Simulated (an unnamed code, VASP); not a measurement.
**Two plane-wave programs on Ge2N**

```xyz
6
Lattice="-2.3958 2.3958 3.7472 2.3958 -2.3958 3.7472 2.3958 2.3958 -3.7472" Properties=species:S:1:pos:R:3 pbc="T T T"
Ge    0.0000    0.0000    2.0524
Ge    2.3958    0.0000    0.1788
Ge    2.3958    0.0000    3.5685
Ge    0.0000    0.0000    5.4421
N     0.0000    0.0000    0.0000
N     0.0000    2.3958    1.8736
```

Alike in both runs: functional PBE; k mesh 12 × 12 × 12; occupations gaussian, width 0.1 eV; no spin polarisation.

The unnamed code relaxed the structure, and its values are those at the end. VASP's run is a single point on that final structure, the one shown.

```csv
,VASP,unnamed code
version,VASP 6.6.1,unnamed code
potentials or method,"VASP PAW PBE potentials, release 64 (Ge_d, N)","scalar-relativistic, plane waves, PAW"
plane-wave cutoff (eV),520,420
valence electrons in the cell,66,66
```

|  | VASP | unnamed code | unnamed code less VASP |
| --- | --- | --- | --- |
| gap on the k mesh at the Fermi level (eV) | none | none | - |
| pressure (GPa) | 0.0 | 0.0 | -0.05 |
| rms of the force components (eV/Å) | 0.003 | 0.002 | -0.0020 |

A gap of «none» marks a metal or a gap that the smearing closes.

Time and hardware:

- unnamed code: 172 s of wall time on 1 thread of an Arm Neoverse V1, started by `dft run input.yaml --threads 1 --pin off --max-ram 2560MiB --backend cpu --events-out ev --progress --plain --runs-dir out`.

Each time is that of a single run on a host shared with other jobs, which can slow it. The unnamed code's time covers its whole relaxation, of 5 steps. The unnamed code was a development build.
